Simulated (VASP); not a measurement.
# Li2SnHgTe4 (I-4) in VASP: single point with PBE

Aim: the single point of Li2SnHgTe4 with PBE.

Everything below comes from runs of VASP 6.6.1. Logs are shortened: lines on timing, memory, paths and dates and some standing lists are left out, and cuts for length are marked.

## 1. The cell of the first run

The structure is tetragonal, space group I-4 (No. 82). Conventional cell: a = 6.483 Å, b = 6.483 Å, c = 12.704 Å, α = 90.00°, β = 90.00°, γ = 90.00°. Within 3.7 Å of Li (site symmetry -4) lie 4 Te at 2.80 Å. Within 3.6 Å of Li (site symmetry -4) lie 4 Te at 2.74 Å. Within 3.7 Å of Hg (site symmetry -4) lie 4 Te at 2.84 Å. Sn (site symmetry -4) has 4 Te at 2.77 Å within 3.7 Å. Te (site symmetry 1) has 2 Li at 2.74 to 2.80 Å and 1 Sn at 2.77 Å and 1 Hg at 2.84 Å within 3.6 Å.

## 2. Single point, PBE

Contents of INCAR:

```
SYSTEM = Li2SnHgTe4
PREC = Accurate
ENCUT = 520
EDIFF = 1E-6
ISMEAR = 0
SIGMA = 0.01
LREAL = .False.
LASPH = .True.
NELM = 80
ALGO = Normal
ISIF = 2
LWAVE = .False.
LCHARG = .True.
GGA = PE
LELF = .True.
LVHAR = .True.
NBANDS = 38
```

Contents of KPOINTS:

```
Automatic mesh
0
Gamma
  6 6 6
  0 0 0
```

Contents of POSCAR:

```
Li2SnHgTe4
1.0
   -3.2416791556      3.2416791556      6.3522076179
    3.2416791556     -3.2416791556      6.3522076179
    3.2416791556      3.2416791556     -6.3522076179
Li Hg Sn Te
2 1 1 4
Direct
    0.0000000000      0.0000000000      0.0000000000
    0.7500000000      0.2500000000      0.5000000000
    0.2500000000      0.7500000000      0.5000000000
    0.5000000000      0.5000000000      0.0000000000
    0.1206500971      0.6170151548      0.9868314492
    0.3829848452      0.3698162944      0.5036349423
    0.6301837056      0.1338186479      0.0131685508
    0.8661813521      0.8793499029      0.4963650577
```

Potentials or basis: VASP PAW PBE potentials, release 64 (Li_sv, Hg, Sn_d, Te).

Run with:

```
$ cat potpaw_PBE.64/Li_sv/POTCAR potpaw_PBE.64/Hg/POTCAR potpaw_PBE.64/Sn_d/POTCAR potpaw_PBE.64/Te/POTCAR > POTCAR
$ mpirun -np 1 vasp_std > vasp.out
```

OUTCAR:

```text
SYSTEM = Li2SnHgTe4
   PREC = Accurate
   ENCUT = 520
   EDIFF = 1E-6
   ISMEAR = 0
   LREAL = .False.
   LASPH = .True.
   NELM = 80
   ISIF = 2
   GGA = PE

 ion  position               nearest neighbor table
   1  0.000  0.000  0.000-   5 2.80   6 2.80   7 2.80   8 2.80
   2  0.750  0.250  0.500-   7 2.74   8 2.74   5 2.74   6 2.74
   3  0.250  0.750  0.500-   6 2.84   7 2.84   8 2.84   5 2.84
   4  0.500  0.500  0.000-   6 2.77   7 2.77   8 2.77   5 2.77
   5  0.121  0.617  0.987-   2 2.74   4 2.77   1 2.80   3 2.84
   6  0.383  0.370  0.504-   2 2.74   4 2.77   1 2.80   3 2.84
   7  0.630  0.134  0.013-   2 2.74   4 2.77   1 2.80   3 2.84
   8  0.866  0.879  0.496-   2 2.74   4 2.77   1 2.80   3 2.84

  LATTYP: Found a body centered tetragonal cell.
 ALAT       =     6.4833583112
 C/A-ratio  =     1.9595423584

  Lattice vectors:

 A1 = (  -3.2416791556,   3.2416791556,   6.3522076179)
 A2 = (   3.2416791556,  -3.2416791556,   6.3522076179)
 A3 = (   3.2416791556,   3.2416791556,  -6.3522076179)

Analysis of symmetry for initial positions (statically):
=====================================================================
 Subroutine PRICEL returns:
 Original cell was already a primitive cell.

 Routine SETGRP: Setting up the symmetry group for a
 body centered tetragonal supercell.

 Subroutine GETGRP returns: Found  4 space group operations
 (whereof  4 operations were pure point group operations)
 out of a pool of 16 trial point group operations.

The static configuration has the point symmetry S_4 .

Analysis of symmetry for dynamics (positions and initial velocities):
=====================================================================
 Subroutine PRICEL returns:
 Original cell was already a primitive cell.

 Routine SETGRP: Setting up the symmetry group for a
 body centered tetragonal supercell.

 Subroutine GETGRP returns: Found  4 space group operations
 (whereof  4 operations were pure point group operations)
 out of a pool of 16 trial point group operations.

The dynamic configuration has the point symmetry S_4 .

 Subroutine INISYM returns: Found  4 space group operations
 (whereof  4 operations are pure point group operations),
 and found     1 'primitive' translations

----------------------------------------------------------------------------------------

                                     Primitive cell

  volume of cell :     267.0083

  direct lattice vectors                    reciprocal lattice vectors
    -3.241679156  3.241679156  6.352207618     0.000000000  0.154241051  0.078712792
     3.241679156 -3.241679156  6.352207618     0.154241051  0.000000000  0.078712792
     3.241679156  3.241679156 -6.352207618     0.154241051  0.154241051  0.000000000

  length of vectors
     7.833741706  7.833741706  7.833741706     0.173164677  0.173164677  0.218129786

  position of ions in fractional coordinates (direct lattice)
     0.000000000  0.000000000  0.000000000
     0.750000000  0.250000000  0.500000000
     0.250000000  0.750000000  0.500000000
     0.500000000  0.500000000  0.000000000
     0.120650097  0.617015155  0.986831449
     0.382984845  0.369816294  0.503634942
     0.630183706  0.133818648  0.013168551
     0.866181352  0.879349903  0.496365058

  ion indices of the primitive-cell ions
   primitive index   ion index
                 1           1
                 2           2
                 3           3
                 4           4
                 5           5
                 6           6
                 7           7
                 8           8

----------------------------------------------------------------------------------------

 KPOINTS: Automatic mesh

Automatic generation of k-mesh.
 Grid dimensions read from file:
 generate k-points for:    6    6    6

 Generating k-lattice:

  Cartesian coordinates                     Fractional coordinates (reciprocal lattice)
     0.000000000  0.025706842  0.013118799     0.166666667  0.000000000  0.000000000
     0.025706842  0.000000000  0.013118799     0.000000000  0.166666667  0.000000000
     0.025706842  0.025706842  0.000000000     0.000000000  0.000000000  0.166666667

  Length of vectors
     0.028860780  0.028860780  0.036354964

  Shift w.r.t. Gamma in fractional coordinates (k-lattice)
     0.000000000  0.000000000  0.000000000

 Subroutine IBZKPT returns following result:
 ===========================================

 Found     36 irreducible k-points:

 Following reciprocal coordinates:
            Coordinates               Weight
  0.000000  0.000000  0.000000      1.000000
  0.166667  0.000000 -0.000000      8.000000
  0.333333  0.000000 -0.000000      8.000000
  0.500000  0.000000 -0.000000      4.000000
  0.166667  0.166667 -0.000000      8.000000
  0.333333  0.166667 -0.000000      8.000000
[... 16 lines left out ...]
  0.333333 -0.333333  0.166667      4.000000
 -0.166667  0.333333  0.166667      8.000000
 [... further k-points ...]
   k-points           NKPTS =     36   k-points in BZ     NKDIM =     36   number of bands    NBANDS=     38
   number of dos      NEDOS =    301   number of ions     NIONS =      8
   total plane-waves  NPLWV = 216000
   dimension x,y,z NGX =    60 NGY =   60 NGZ =   60
   dimension x,y,z NGXF=   120 NGYF=  120 NGZF=  120
   ions per type =               2   1   1   4
   NGX,Y,Z   is equivalent  to a cutoff of  12.73, 12.73, 12.73 a.u.
   NGXF,Y,Z  is equivalent  to a cutoff of  25.47, 25.47, 25.47 a.u.
 SYSTEM =  Li2SnHgTe4
   PREC   = accura    normal or accurate (medium, high low for compatibility)
   ISTART =      0    job   : 0-new  1-cont  2-samecut
   ICHARG =      2    charge: 1-file 2-atom 10-const
   ISPIN  =      1    spin polarized calculation?
   LNONCOLLINEAR =      F non collinear calculations
   LSORBIT =      F    spin-orbit coupling
   LASPH  =      T    aspherical Exc in radial PAW
   ENCUT  =  520.0 eV  38.22 Ry    6.18 a.u.  14.57 14.57 14.57*2*pi/ulx,y,z
   NELM   =     80;   NELMIN=  2; NELMDL= -5     # of ELM steps
   EDIFF  = 0.1E-05   stopping-criterion for ELM
   LREAL  =      F    real-space projection
   EDIFFG = 0.1E-04   stopping-criterion for IOM
   NSW    =      0    number of steps for IOM
   IBRION =     -1    ionic relax: 0-MD 1-quasi-New 2-CG
   NFREE  =      0    steps in history (QN), initial steepest desc. (CG)
   ISIF   =      2    stress and relaxation
   ISYM   =      2    0-nonsym 1-usesym 2-fastsym
   POTIM  = 0.5000    time-step for ionic-motion
   TEBEG  =    0.0;   TEEND  =   0.0 temperature during run
   PSTRESS=    0.0 pullay stress
   NELECT =      56.0000    total number of electrons
   NUPDOWN=      -1.0000    fix difference up-down
   EMIN   =  10.00;   EMAX   =-10.00  energy-range for DOS
   EFERMI =   0.00;   METHOD = LEGACY
   ISMEAR =     0;   SIGMA  =   0.01  broadening in eV -4-tet -1-fermi 0-gaus
   EFERMI_NEDOS =   21; number of points for ismear=-14 and -15
   IALGO  =     38    algorithm
   IMIX   =      4    mixing-type and parameters
     AMIX     =   0.40;   BMIX     =  1.00
     AMIX_MAG =   1.60;   BMIX_MAG =  1.00
  volume/ion in A,a.u.               =      33.38       225.23
  Fermi-wavevector in a.u.,A,eV,Ry     =   0.972663  1.838067 12.872121  0.946074
  Thomas-Fermi vector in A             =   2.102980
   LORBIT       =      0    0 simple, 1 ext, 2 COOP (PROOUT), +10 PAW based schemes
   GGA     = PE    functional components
   LHFCALC =     F    Hartree Fock is set to
   AEXX    =    0.0000 exact exchange contribution
   IVDW    =     0    specifies the selected vdW correction
   LEPSILON=     F    determine dielectric tensor
   LRPA    =     F    only Hartree local field effects (RPA)
 non-spin polarized calculation
 Gauss-broadening in eV      SIGMA  =   0.01
  energy-cutoff  :      520.00
  volume of cell :      267.01
 maximum number of plane-waves:      7210
 NGX is ok and might be reduce to    60

 number of electron      55.9999992 magnetization

 Free energy of the ion-electron system (eV)
  ---------------------------------------------------
  ext. energy  EPLUGINS =         0.00000000
  ---------------------------------------------------
  free energy    TOTEN  =       -24.30592758 eV

  energy without entropy =      -24.30592758  energy(sigma->0) =      -24.30592758

 E-fermi :   2.7148     XC(G=0):  -8.0664

 val. band max:        2.6026273095   @ k =   0.0000   0.0000   0.0000
 cond. band min:       3.6257575785   @ k =   0.0000   0.0000   0.0000
 fundamental gap:      1.0231302690
 Fermi energy:         2.7147532629

 k-point     1 :       0.0000    0.0000    0.0000
  band No.  band energies     occupation
      1     -42.8875      2.00000
      2     -42.6886      2.00000
      3     -18.9124      2.00000
      4     -18.9124      2.00000
      5     -18.9124      2.00000
      6     -18.8705      2.00000
[... 30 lines left out ...]
     37       7.7257      0.00000
     38       8.8011      0.00000

 k-point     2 :       0.1667    0.0000   -0.0000
  band No.  band energies     occupation
      1     -42.8875      2.00000
      2     -42.6887      2.00000
      3     -18.9125      2.00000
      4     -18.9124      2.00000
      5     -18.9124      2.00000
      6     -18.8705      2.00000
[... 30 lines left out ...]
     37       8.2025      0.00000
     38       8.5156      0.00000

 k-point     3 :       0.3333    0.0000   -0.0000
  band No.  band energies     occupation
      1     -42.8875      2.00000
      2     -42.6886      2.00000
      3     -18.9125      2.00000
      4     -18.9124      2.00000
      5     -18.9124      2.00000
      6     -18.8705      2.00000
[... 30 lines left out ...]
     37       8.3662      0.00000
     38       8.5406      0.00000

 k-point     4 :       0.5000    0.0000   -0.0000
  band No.  band energies     occupation
      1     -42.8875      2.00000
      2     -42.6886      2.00000
      3     -18.9125      2.00000
      4     -18.9124      2.00000
      5     -18.9124      2.00000
      6     -18.8705      2.00000
[... 30 lines left out ...]
     37       8.3482      0.00000
     38       8.4990      0.00000
[... 703 lines left out ...]
      4     -18.9124      2.00000
      5     -18.9124      2.00000
      6     -18.8705      2.00000
[... 30 lines left out ...]
     37       8.3018      0.00000
     38       8.4856      0.00000

 k-point    23 :       0.3333   -0.3333    0.1667
  band No.  band energies     occupation
      1     -42.8875      2.00000
      2     -42.6886      2.00000
      3     -18.9125      2.00000
      4     -18.9124      2.00000
      5     -18.9124      2.00000
      6     -18.8705      2.00000
[... 30 lines left out ...]
     37       8.3673      0.00000
     38       8.6007      0.00000

 k-point    24 :      -0.1667    0.3333    0.1667
  band No.  band energies     occupation
      1     -42.8875      2.00000
      2     -42.6886      2.00000
      3     -18.9125      2.00000
      4     -18.9124      2.00000
      5     -18.9124      2.00000
      6     -18.8705      2.00000
[... 30 lines left out ...]
     37       8.4186      0.00000
     38       8.5627      0.00000

 [... further k-points ...]

------------------------ aborting loop because EDIFF is reached ----------------------------------------

  FORCE on cell =-STRESS in cart. coord.  units (eV):
  Direction    XX          YY          ZZ          XY          YZ          ZX
  --------------------------------------------------------------------------------------
  -------------------------------------------------------------------------------------
  Total        1.5289081      1.5289081      1.4393465     -0.0000007      0.0000000      0.0000000
  in kB        9.1741797      9.1741797      8.6367669     -0.0000040      0.0000000      0.0000000
  external PRESSURE =       8.9950421 kB  Pullay stress =       0.0000000 kB

 VOLUME and BASIS-vectors are now :
 -----------------------------------------------------------------------------
  energy-cutoff  :      520.00
  volume of cell :      267.01
      direct lattice vectors                 reciprocal lattice vectors
    -3.241679156  3.241679156  6.352207618     0.000000000  0.154241051  0.078712792
     3.241679156 -3.241679156  6.352207618     0.154241051  0.000000000  0.078712792
     3.241679156  3.241679156 -6.352207618     0.154241051  0.154241051  0.000000000

 POSITION                                       TOTAL-FORCE (eV/Angst)
 -----------------------------------------------------------------------------------
      0.00000      0.00000      0.00000         0.000000     -0.000000      0.000000
      0.00000      3.24168      3.17610         0.000000     -0.000000     -0.000000
      3.24168      0.00000      3.17610         0.000000     -0.000000     -0.000000
      0.00000      0.00000      6.35221         0.000000     -0.000000     -0.000000
      4.80805      1.58993     -1.58276         0.040824     -0.187152     -0.042918
      1.58993      1.67531      1.58276        -0.187152     -0.040824      0.042918
     -1.56637      1.65174      4.76945        -0.040824      0.187152     -0.042918
      1.65174      1.56637      7.93496         0.187152      0.040824      0.042918
 -----------------------------------------------------------------------------------
    total drift:                               -0.000001     -0.000001     -0.000000

  FREE ENERGIE OF THE ION-ELECTRON SYSTEM (eV)
  ---------------------------------------------------
  free  energy   TOTEN  =       -24.3059275794 eV

  energy  without entropy=      -24.3059275794  energy(sigma->0) =      -24.30592758
```

Run time: 9.2 min. Hardware: 1 thread of Intel Xeon (Emerald Rapids), shared host; peak memory 0.75 GiB.

What came out:

- Free energy: -24.3059 eV
- Largest force: 0.196 eV/Å
- Band gap on the k mesh: 1.02 eV

Forces on the atoms (eV/Å):
```
Li   0.000  0.000  0.000
Li   0.000  0.000  0.000
Hg   0.000  0.000  0.000
Sn   0.000  0.000  0.000
Te   0.041 -0.187 -0.043
Te  -0.187 -0.041  0.043
Te  -0.041  0.187 -0.043
Te   0.187  0.041  0.043
```

Levels at points of the mesh, in eV from the valence-band top:
```
           k point  band 25  band 26  band 27  band 28  band 29  band 30  band 31  band 32
(0.00, 0.00, 0.00)    -1.39    -0.04    -0.04     0.00     1.02     2.21     2.36     3.66
(0.50, 0.00, 0.00)    -1.15    -0.91    -0.74    -0.52     1.81     2.59     3.22     4.00
(0.50, 0.50, 0.00)    -0.82    -0.52    -0.41    -0.32     1.06     1.75     3.29     3.95
(0.50, 0.50, 0.50)    -1.00    -1.00    -0.77    -0.77     1.29     1.93     2.54     2.54
```

Caveat: the cutoff is under 1.25 times the usual one of these potentials, so pressure, stress and relaxed cells hold a basis-set (Pulay) error; spin-orbit coupling is left out, which moves the levels of the heavy elements. A k mesh can miss the band edges.
